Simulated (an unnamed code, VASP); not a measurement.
Two plane-wave programs on H

```
CELL_PARAMETERS angstrom
5.83150 0.00000 0.00000
-2.91575 5.05023 0.00000
0.00000 0.00000 4.42330
ATOMIC_POSITIONS crystal
H 0.33333 0.66667 0.25000
H 0.66667 0.33333 0.75000
```

Alike in both runs: task single point; functional PBE; k mesh 6 × 6 × 6; occupations gaussian, width 0.05 eV; collinear spin.

```csv
,VASP,unnamed code
version,VASP 6.6.1,unnamed code
potentials or method,"VASP PAW PBE potentials, release 64 (H)","scalar-relativistic, plane waves, PAW"
plane-wave cutoff (eV),520,520
valence electrons in the cell,2,2
```

VASP gave:

```
gap on the k mesh at the Fermi level (eV)                     : 6.83
least direct gap on the mesh (eV)                             : 7.17
pressure (GPa)                                                : 0.0
net moment per atom (μB)                                      : 1.00
size of the moment on the site where the two differ most (μB) : 0.38
```

Which values does the unnamed code return?

gap on the k mesh at the Fermi level (eV): 6.66; least direct gap on the mesh (eV): 6.66; pressure (GPa): 0.0; net moment per atom (μB): 1.00; size of the moment on the site where the two differ most (μB): 0.96.

Site moments also hang on the region over which each program counts them. The unnamed code's warnings: band edge not confirmed under output density, nearly empty spin channel levels not settled.

Time and hardware:

- unnamed code: 13 s of wall time on 1 thread of an Arm Neoverse V1, started by `dft run input.yaml --threads 1 --pin off --max-ram 2048MiB --backend cpu --events-out ev --progress --plain --runs-dir out`.

Each time is that of a single run on a shared host, so it is rough. A time includes anything else that the run computed. The unnamed code was a development build.
